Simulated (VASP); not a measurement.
Set up this calculation in VASP 6.6.1, as the native input.

| Property | Result |
| --- | --- |
| Task | single point |
| Functional | r2SCAN |
| Dispersion | rVV10 |
| Potentials or basis | VASP PAW PBE potentials, release 64 (B, As) |
| Cutoff | 460 eV |
| k mesh | 12 × 12 × 1 |
| Occupations | gaussian, width 0.04 eV |
| Spin | no spin polarisation |
| Dipole correction | yes |
| Further INCAR settings | ALGO = Normal; EDIFF = 1e-06; NBANDS = 11 |

Slab: BAs (r.a), a slab with vacuum.

```
B As
1.0
     3.30731    0.00000    0.00000
    -1.65365    2.86421    0.00000
     0.00000    0.00000   22.78000
B As
1 1
Direct
  0.33333 0.66667 0.33156
  0.66667 0.33333 0.33190
```

The input as run:

POSCAR

```
BAs
1.0
    3.3073097262      0.0000000000      0.0000000000
   -1.6536548631      2.8642142411      0.0000000000
    0.0000000000      0.0000000000     22.7800000000
B As
1 1
Direct
    0.3333333333      0.6666666667      0.3315551371
    0.6666666667      0.3333333333      0.3318989546
```

INCAR.step1

```
PREC     = Accurate       # precision mode
ENCUT    = 460            # plane-wave cutoff, eV
ISMEAR   = 0              # smearing method
SIGMA    = 0.04           # smearing width, eV
LREAL    = F              # projectors in reciprocal space
LASPH    = T              # aspherical terms in the spheres
NELM     = 120            # most SCF steps
LDIPOL   = T            
IDIPOL   = 3            
DIPOL    = 0.5 0.5 0.332
NBANDS   = 11             # bands
GGA      = PE             # functional
ALGO     = Normal         # electronic algorithm
EDIFF    = 1E-5           # SCF threshold, eV
LWAVE    = T              # write WAVECAR
LCHARG   = F              # write CHGCAR
GGA_COMPAT= F            
NELMDL   = -8
```

INCAR.step2

```
PREC     = Accurate       # precision mode
ENCUT    = 460            # plane-wave cutoff, eV
EDIFF    = 1E-6           # SCF threshold, eV
ISMEAR   = 0              # smearing method
SIGMA    = 0.04           # smearing width, eV
LREAL    = F              # projectors in reciprocal space
LASPH    = T              # aspherical terms in the spheres
NELM     = 120            # most SCF steps
ALGO     = Normal         # electronic algorithm
ISIF     = 2              # what is computed and relaxed
LWAVE    = F              # write WAVECAR
LCHARG   = F              # write CHGCAR
LDIPOL   = T            
IDIPOL   = 3            
DIPOL    = 0.5 0.5 0.332
METAGGA  = R2SCAN         # meta-GGA
LMIXTAU  = T            
LUSE_VDW = T            
IVDW_NL  = 2            
BPARAM   = 11.95        
CPARAM   = 0.0093       
NBANDS   = 11             # bands
ISTART   = 1            
GGA_COMPAT= F
```

KPOINTS

```
Automatic mesh
0
Gamma
  12 12 1
```

Potentials or basis: VASP PAW PBE potentials, release 64 (B, As).

The run is started by

```console
$ cat potpaw_PBE.64/B/POTCAR potpaw_PBE.64/As/POTCAR > POTCAR
$ cp INCAR.step1 INCAR
$ mpirun -np 1 vasp_std > vasp.out
$ cp INCAR.step2 INCAR
$ mpirun -np 1 vasp_std > vasp.out
```

Results of the run:

```
Largest force          : 0.008 eV/Å
Band gap on the k mesh : 0.93 eV, direct
```

Caveat: the PAW data sets were made with another functional, which shifts forces and pressure a little.

It used 500 s of CPU time on 1 thread of AMD EPYC 7R13 Processor (Zen 3), on a shared host.
